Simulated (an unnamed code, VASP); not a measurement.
# One calculation of GaN, two programs

```xyz
4
Lattice="3.1889 0.0000 0.0000 -1.5945 2.7617 0.0000 0.0000 0.0000 5.1924" Properties=species:S:1:pos:R:3 pbc="T T T"
Ga    1.5945    0.9206    2.5914
Ga    0.0000    1.8411    5.1876
N     1.5945    0.9206    4.5481
N     0.0000    1.8411    1.9519
```

Alike in both runs: task relaxation of cell and atoms; functional r2SCAN; k mesh 12 × 12 × 6; occupations gaussian, width 0.02 eV; no spin polarisation.

|  | VASP | unnamed code |
| --- | --- | --- |
| version | VASP 6.6.1 | unnamed code |
| potentials or method | VASP PAW PBE potentials, release 64 (Ga_d, N) | scalar-relativistic, plane waves, PAW |
| plane-wave cutoff (eV) | 600 | 500 |
| valence electrons in the cell | 36 | 36 |

```csv
,VASP,unnamed code,unnamed code less VASP
"gap on the k mesh at the Fermi level, each at its own relaxed structure (eV)",2.30,2.35,+0.048
relaxed volume (Å³/atom),11.44,11.37,-0.066
relaxed length of the cell vector where the two differ most in proportion (Å),5.194,5.184,-0.0109
```

VASP's potentials were made for PBE, not for r2SCAN.

How long it took:

|  | VASP | unnamed code |
| --- | --- | --- |
| wall time | not given | 3 s |
| run on | 1 core | 8 threads |
| processor | Intel Xeon 6975P-C (Granite Rapids) | AMD EPYC 9R45 (Zen 5) |
| launch command | `mpirun -np 1 vasp_std > vasp.out` | `dft run input.yaml --threads 8 --pin off --max-ram 20480MiB --backend cpu --events-out ev --progress --plain --runs-dir out` |

Each time is that of a single run on a host shared with other jobs, which can slow it. The unnamed code's time covers its whole relaxation, of 4 steps. The unnamed code was a development build. These times show the scale of the cost.
